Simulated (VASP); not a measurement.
# TaO2 (P4_2/mnm) in VASP: further runs

Runs on TaO2. Level: LDA. Tasks: single point.

Everything below comes from runs of VASP 6.6.1. Logs are shortened: lines on timing, memory, paths and dates and some standing lists are left out, and cuts for length are marked.

## Step 1: The cell of the first run

It takes space group P4_2/mnm (No. 136, tetragonal). The conventional cell has a = 5.043 Å, b = 5.043 Å, c = 2.689 Å, α = 90.00°, β = 90.00°, γ = 90.00°. Within 2.7 Å of Ta (site symmetry mmm) lie 6 O at 2.03 to 2.05 Å and 2 Ta at 2.69 Å. Within 2.7 Å of O (site symmetry m2m) lie 3 Ta at 2.03 to 2.05 Å and 2 O at 2.69 Å.

## Step 2: Single point, LDA (11.40 Å³/atom)

Input file INCAR:

```
SYSTEM = TaO2
PREC = Accurate
ENCUT = 600
EDIFF = 1E-6
ISMEAR = 0
SIGMA = 0.15
LREAL = .False.
LASPH = .True.
NELM = 120
ALGO = Normal
ISIF = 2
LWAVE = .False.
LCHARG = .False.
GGA = CA
NBANDS = 32
GGA_COMPAT = .False.
```

Input file KPOINTS:

```
Automatic mesh
0
Gamma
  10 10 16
  0 0 0
```

Input file POSCAR:

```
TaO2
1.0
    5.0428967137      0.0000000000      0.0000000000
    0.0000000000      5.0428967137      0.0000000000
    0.0000000000      0.0000000000      2.6893768174
Ta O
2 4
Direct
    0.0000000000      0.0000000000      0.5000000000
    0.5000000000      0.5000000000      0.0000000000
    0.7128899085      0.2871100915      0.5000000000
    0.2871100915      0.7128899085      0.5000000000
    0.2128899085      0.2128899085      0.0000000000
    0.7871100915      0.7871100915      0.0000000000
```

Potentials or basis: VASP PAW LDA potentials, release 64 (Ta_pv, O).

Launch:

```sh
cat potpaw_LDA.64/Ta_pv/POTCAR potpaw_LDA.64/O/POTCAR > POTCAR
mpirun -np 1 vasp_std > vasp.out
```

OUTCAR:

```text
SYSTEM = TaO2
   PREC = Accurate
   ENCUT = 600
   EDIFF = 1E-6
   ISMEAR = 0
   LREAL = .False.
   LASPH = .True.
   NELM = 120
   ISIF = 2
   GGA = CA

 ion  position               nearest neighbor table
   1  0.000  0.000  0.500-   5 2.03   6 2.03   5 2.03   6 2.03   3 2.05   4 2.05
   2  0.500  0.500  0.000-   3 2.03   4 2.03   3 2.03   4 2.03   5 2.05   6 2.05
   3  0.713  0.287  0.500-   2 2.03   2 2.03   1 2.05
   4  0.287  0.713  0.500-   2 2.03   2 2.03   1 2.05
   5  0.213  0.213  0.000-   1 2.03   1 2.03   2 2.05
   6  0.787  0.787  0.000-   1 2.03   1 2.03   2 2.05

  LATTYP: Found a simple tetragonal cell.
 ALAT       =     5.0428967137
 C/A-ratio  =     0.5333000000

  Lattice vectors:

 A1 = (   5.0428967137,   0.0000000000,   0.0000000000)
 A2 = (   0.0000000000,   5.0428967137,   0.0000000000)
 A3 = (   0.0000000000,   0.0000000000,   2.6893768174)

Analysis of symmetry for initial positions (statically):
=====================================================================
 Subroutine PRICEL returns:
 Original cell was already a primitive cell.

 Routine SETGRP: Setting up the symmetry group for a
 simple tetragonal supercell.

 Subroutine GETGRP returns: Found 16 space group operations
 (whereof  8 operations were pure point group operations)
 out of a pool of 16 trial point group operations.

The static configuration has the point symmetry D_2h.
 The point group associated with its full space group is D_4h.

Analysis of symmetry for dynamics (positions and initial velocities):
=====================================================================
 Subroutine PRICEL returns:
 Original cell was already a primitive cell.

 Routine SETGRP: Setting up the symmetry group for a
 simple tetragonal supercell.

 Subroutine GETGRP returns: Found 16 space group operations
 (whereof  8 operations were pure point group operations)
 out of a pool of 16 trial point group operations.

The dynamic configuration has the point symmetry D_2h.
 The point group associated with its full space group is D_4h.

 Subroutine INISYM returns: Found 16 space group operations
 (whereof  8 operations are pure point group operations),
 and found     1 'primitive' translations

----------------------------------------------------------------------------------------

[... 99 lines left out ...]
   NELM   =    120;   NELMIN=  2; NELMDL= -5     # of ELM steps
   EDIFF  = 0.1E-05   stopping-criterion for ELM
   LREAL  =      F    real-space projection
   EDIFFG = 0.1E-04   stopping-criterion for IOM
   NSW    =      0    number of steps for IOM
   IBRION =     -1    ionic relax: 0-MD 1-quasi-New 2-CG
   NFREE  =      0    steps in history (QN), initial steepest desc. (CG)
   ISIF   =      2    stress and relaxation
   ISYM   =      2    0-nonsym 1-usesym 2-fastsym
   POTIM  = 0.5000    time-step for ionic-motion
   TEBEG  =    0.0;   TEEND  =   0.0 temperature during run
   PSTRESS=    0.0 pullay stress
   NELECT =      46.0000    total number of electrons
   NUPDOWN=      -1.0000    fix difference up-down
   EMIN   =  10.00;   EMAX   =-10.00  energy-range for DOS
   EFERMI =   0.00;   METHOD = LEGACY
   ISMEAR =     0;   SIGMA  =   0.15  broadening in eV -4-tet -1-fermi 0-gaus
   EFERMI_NEDOS =   21; number of points for ismear=-14 and -15
   IALGO  =     38    algorithm
   IMIX   =      4    mixing-type and parameters
     AMIX     =   0.40;   BMIX     =  1.00
     AMIX_MAG =   1.60;   BMIX_MAG =  1.00
  volume/ion in A,a.u.               =      11.40        76.92
  Fermi-wavevector in a.u.,A,eV,Ry     =   1.434356  2.710539 27.992301  2.057376
  Thomas-Fermi vector in A             =   2.553773
   LORBIT       =      0    0 simple, 1 ext, 2 COOP (PROOUT), +10 PAW based schemes
   GGA     = CA    functional components
   LHFCALC =     F    Hartree Fock is set to
   AEXX    =    0.0000 exact exchange contribution
   IVDW    =     0    specifies the selected vdW correction
   LEPSILON=     F    determine dielectric tensor
   LRPA    =     F    only Hartree local field effects (RPA)
 non-spin polarized calculation
 Gauss-broadening in eV      SIGMA  =   0.15
  energy-cutoff  :      600.00
  volume of cell :       68.39
 maximum number of plane-waves:      2303
   NGX = 21   NGY = 21   NGZ = 11

 number of electron      46.0000006 magnetization

 Free energy of the ion-electron system (eV)
  ---------------------------------------------------
  ext. energy  EPLUGINS =         0.00000000
  ---------------------------------------------------
  free energy    TOTEN  =       -64.33100469 eV

  energy without entropy =      -64.30919475  energy(sigma->0) =      -64.32009972

 E-fermi :   5.3307     XC(G=0): -12.0424

 val. band max:        5.3215630312   @ k =   0.5000   0.3000   0.5000
 cond. band min:       5.3445153251   @ k =   0.2000   0.2000   0.5000
 fundamental gap:      0.0229522940
 Fermi energy:         5.3306914686

 k-point     1 :       0.0000    0.0000    0.0000
  band No.  band energies     occupation
      1     -30.6391      2.00000
      2     -30.6391      2.00000
      3     -30.3993      2.00000
      4     -30.3993      2.00000
      5     -29.6988      2.00000
      6     -29.6745      2.00000
[... 829 lines left out ...]
     31      11.9762      0.00000
     32      11.9846      0.00000

 [... further k-points ...]

------------------------ aborting loop because EDIFF is reached ----------------------------------------

  FORCE on cell =-STRESS in cart. coord.  units (eV):
  Direction    XX          YY          ZZ          XY          YZ          ZX
  --------------------------------------------------------------------------------------
  -------------------------------------------------------------------------------------
  Total       -2.9058623     -2.9058623      9.4518488      0.0000000      0.0000000      0.0000000
  in kB      -68.0728312    -68.0728312    221.4193363      0.0000000      0.0000000      0.0000000
  external PRESSURE =      28.4245580 kB  Pullay stress =       0.0000000 kB

 VOLUME and BASIS-vectors are now :
 -----------------------------------------------------------------------------
  energy-cutoff  :      600.00
  volume of cell :       68.39
      direct lattice vectors                 reciprocal lattice vectors
     5.042896714  0.000000000  0.000000000     0.198298727  0.000000000  0.000000000
     0.000000000  5.042896714  0.000000000     0.000000000  0.198298727  0.000000000
     0.000000000  0.000000000  2.689376817     0.000000000  0.000000000  0.371833353

 POSITION                                       TOTAL-FORCE (eV/Angst)
 -----------------------------------------------------------------------------------
      0.00000      0.00000      1.34469         0.000000     -0.000000      0.000000
      2.52145      2.52145      0.00000         0.000000     -0.000000      0.000000
      3.59503      1.44787      1.34469         0.514919     -0.514919     -0.000000
      1.44787      3.59503      1.34469        -0.514919      0.514919      0.000000
      1.07358      1.07358      0.00000         0.514919      0.514919      0.000000
      3.96931      3.96931      0.00000        -0.514919     -0.514919     -0.000000
 -----------------------------------------------------------------------------------
    total drift:                                0.000000     -0.000000     -0.000000

  FREE ENERGIE OF THE ION-ELECTRON SYSTEM (eV)
  ---------------------------------------------------
  free  energy   TOTEN  =       -64.3310046944 eV

  energy  without entropy=      -64.3091947527  energy(sigma->0) =      -64.32009972
```

OSZICAR:

```text
N       E                     dE             d eps       ncg     rms          rms(c)
DAV:   1     0.432969334800E+03    0.43297E+03   -0.28129E+04 12096   0.165E+03
DAV:   2    -0.454583075584E+02   -0.47843E+03   -0.46003E+03 14576   0.450E+02
DAV:   3    -0.735066504168E+02   -0.28048E+02   -0.27774E+02 15056   0.107E+02
DAV:   4    -0.738700826586E+02   -0.36343E+00   -0.36280E+00 14592   0.130E+01
DAV:   5    -0.738756192632E+02   -0.55366E-02   -0.55339E-02 15304   0.140E+00    0.422E+01
DAV:   6    -0.647974111535E+02    0.90782E+01   -0.43799E+01 14160   0.416E+01    0.175E+01
DAV:   7    -0.644605467507E+02    0.33686E+00   -0.27078E+00 13888   0.101E+01    0.118E+01
DAV:   8    -0.643394871886E+02    0.12106E+00   -0.33069E-01 14920   0.475E+00    0.224E+00
DAV:   9    -0.643317049095E+02    0.77823E-02   -0.21110E-02 14144   0.115E+00    0.266E-01
DAV:  10    -0.643310100461E+02    0.69486E-03   -0.36253E-03 15112   0.424E-01    0.471E-02
DAV:  11    -0.643310036034E+02    0.64427E-05   -0.21505E-04 14136   0.945E-02    0.153E-02
DAV:  12    -0.643310048571E+02   -0.12537E-05   -0.68365E-06 15472   0.176E-02    0.748E-03
DAV:  13    -0.643310046944E+02    0.16266E-06   -0.90344E-07 10192   0.740E-03
   1 F= -.64331005E+02 E0= -.64320100E+02  d E =-.218099E-01
```

It took 6.7 min on 1 thread of Oxide Virtual Turin-like, shared host; peak memory 0.43 GiB.

Results:

| Item | Value |
| --- | --- |
| Free energy | -64.3310 eV |
| Pressure | 2.8 GPa |
| Largest force | 0.728 eV/Å |
| Band gap on the k mesh | zero (bands 23 and 24 overlap by 3.01 eV) |

Forces on the atoms (eV/Å):
```
Ta   0.000  0.000  0.000
Ta   0.000  0.000  0.000
O    0.515 -0.515  0.000
O   -0.515  0.515  0.000
O    0.515  0.515  0.000
O   -0.515 -0.515  0.000
```

Caveat: the stress differs along the axes, from -7 to 22 GPa; spin-orbit coupling is left out, which moves the levels of the heavy elements.

## Step 3: Single point, LDA

Input file INCAR:

```
SYSTEM = TaO2
PREC = Accurate ; ENCUT = 600
EDIFF = 1E-6 ; ISMEAR = 0
SIGMA = 0.15 ; LREAL = .False.
LASPH = .True. ; NELM = 120
ALGO = Normal ; ISIF = 2
LWAVE = .False. ; LCHARG = .False.
NBANDS = 32 ; GGA_COMPAT = .False.
```

KPOINTS is that of step 2.

POSCAR is that of step 2.

Potentials or basis: VASP PAW LDA potentials, release 64 (Ta_pv, O).

Launch:

```sh
cat potpaw_LDA.64/Ta_pv/POTCAR potpaw_LDA.64/O/POTCAR > POTCAR
mpirun -np 1 vasp_std > vasp.out
```

Wall time 8.3 min (1 thread of Oxide Virtual Turin-like, shared host); peak memory 0.43 GiB.

Results (log left out):

| Quantity | Value |
| --- | --- |
| Free energy | -64.3310 eV |
| Pressure | 2.8 GPa |
| Largest force | 0.728 eV/Å |
| Band gap on the k mesh | zero (bands 23 and 24 overlap by 3.01 eV) |

Forces in eV/Å, atoms in the order of the input:
```
Ta   0.000  0.000  0.000
Ta   0.000  0.000  0.000
O    0.515 -0.515  0.000
O   -0.515  0.515  0.000
O    0.515  0.515  0.000
O   -0.515 -0.515  0.000
```

Stress tensor (GPa, compression positive):
```
-6.81  0.00  0.00
 0.00 -6.81  0.00
 0.00  0.00 22.14
```

Levels at points of the mesh, in eV from the Fermi level:
| k point | band 20 | band 21 | band 22 | band 23 | band 24 | band 25 | band 26 | band 27 |
| --- | --- | --- | --- | --- | --- | --- | --- | --- |
| (0.00, 0.00, 0.00) | -3.63 | -3.13 | -3.06 | -2.06 | -1.86 | 0.76 | 2.64 | 2.64 |
| (0.50, 0.00, 0.00) | -3.76 | -3.63 | -3.63 | -1.11 | -1.11 | 2.66 | 2.66 | 3.28 |
| (0.50, 0.50, 0.00) | -4.51 | -3.33 | -3.33 | -2.00 | -2.00 | 2.68 | 2.68 | 3.10 |
| (0.00, 0.00, 0.50) | -5.02 | -4.27 | -4.27 | 0.99 | 0.99 | 1.72 | 1.72 | 5.59 |
| (0.50, 0.00, 0.50) | -4.68 | -4.01 | -4.01 | -0.60 | -0.60 | 2.27 | 2.27 | 5.00 |
| (0.50, 0.50, 0.50) | -4.30 | -3.71 | -3.71 | 0.49 | 0.49 | 1.29 | 1.29 | 5.69 |

Caveat: the stress differs along the axes, from -7 to 22 GPa; spin-orbit coupling is left out, which moves the levels of the heavy elements.

## Step 4: Single point, LDA (11.70 Å³/atom)

This run uses another cell than the first one, of 11.70 Å³/atom.

Input file INCAR:

```
ALGO     = Normal         # electronic algorithm
EDIFF    = 1E-6           # SCF threshold, eV
ENCUT    = 600            # plane-wave cutoff, eV
GGA      = CA             # functional
GGA_COMPAT= False        
ISIF     = 2              # what is computed and relaxed
ISMEAR   = 0              # smearing method
LASPH    = True           # aspherical terms in the spheres
LCHARG   = False          # write CHGCAR
LREAL    = False          # projectors in reciprocal space
LWAVE    = False          # write WAVECAR
NBANDS   = 32             # bands
NELM     = 120            # most SCF steps
PREC     = Accurate       # precision mode
SIGMA    = 0.15           # smearing width, eV
```

Input file KPOINTS:

```
k-points
0
Gamma
  10 10 16
```

Edit POSCAR of step 3 so:

```diff
@@ -2,5 +2,5 @@
 1.0
-    5.0428967137      0.0000000000      0.0000000000
-    0.0000000000      5.0428967137      0.0000000000
-    0.0000000000      0.0000000000      2.6893768174
+    5.1559421177      0.0000000000      0.0000000000
+    0.0000000000      5.1559421177      0.0000000000
+    0.0000000000      0.0000000000      2.6413891469
 Ta O
```

Launch:

```sh
cat potpaw_LDA.64/Ta_pv/POTCAR potpaw_LDA.64/O/POTCAR > POTCAR
mpirun -np 1 vasp_std > vasp.out
```

It took 10 min on 1 thread of Oxide Virtual Turin-like, shared host; peak memory 0.45 GiB.

It converged, with:

- Free energy: -63.9130 eV
- Pressure: -3.3 GPa
- Largest force: 0.654 eV/Å
- Band gap on the k mesh: zero (bands 23 and 24 overlap by 3.13 eV)

Forces on the atoms (eV/Å):
```
Ta   0.000  0.000  0.000
Ta   0.000  0.000  0.000
O    0.463 -0.463  0.000
O   -0.463  0.463  0.000
O    0.463  0.463  0.000
O   -0.463 -0.463  0.000
```

Stress tensor (GPa, compression positive):
```
-17.72   0.00   0.00
  0.00 -17.72   0.00
  0.00   0.00  25.68
```

Levels at points of the mesh, in eV from the Fermi level:
```tsv
k point	band 19	band 20	band 21	band 22	band 23	band 24	band 25	band 26	band 27	band 28
(0.00, 0.00, 0.00)	-3.51	-3.06	-2.99	-2.57	-2.18	-2.09	0.94	3.06	3.06	3.89
(0.50, 0.00, 0.00)	-3.51	-3.51	-3.04	-3.04	-1.30	-1.30	2.73	2.73	3.58	3.58
(0.50, 0.50, 0.00)	-4.24	-4.24	-2.80	-2.80	-2.16	-2.16	3.09	3.09	3.15	3.15
(0.00, 0.00, 0.50)	-4.50	-4.50	-4.02	-4.02	0.85	0.85	1.79	1.79	5.46	5.46
(0.50, 0.00, 0.50)	-4.38	-4.38	-3.65	-3.65	-0.54	-0.54	2.24	2.24	4.70	4.70
(0.50, 0.50, 0.50)	-3.89	-3.89	-3.49	-3.49	0.38	0.38	1.44	1.44	6.02	6.02
```

Caveat: the stress differs along the axes, from -18 to 26 GPa; spin-orbit coupling is left out, which moves the levels of the heavy elements.

The gap in the log of VASP goes by the Fermi energy; the results here count the filled bands.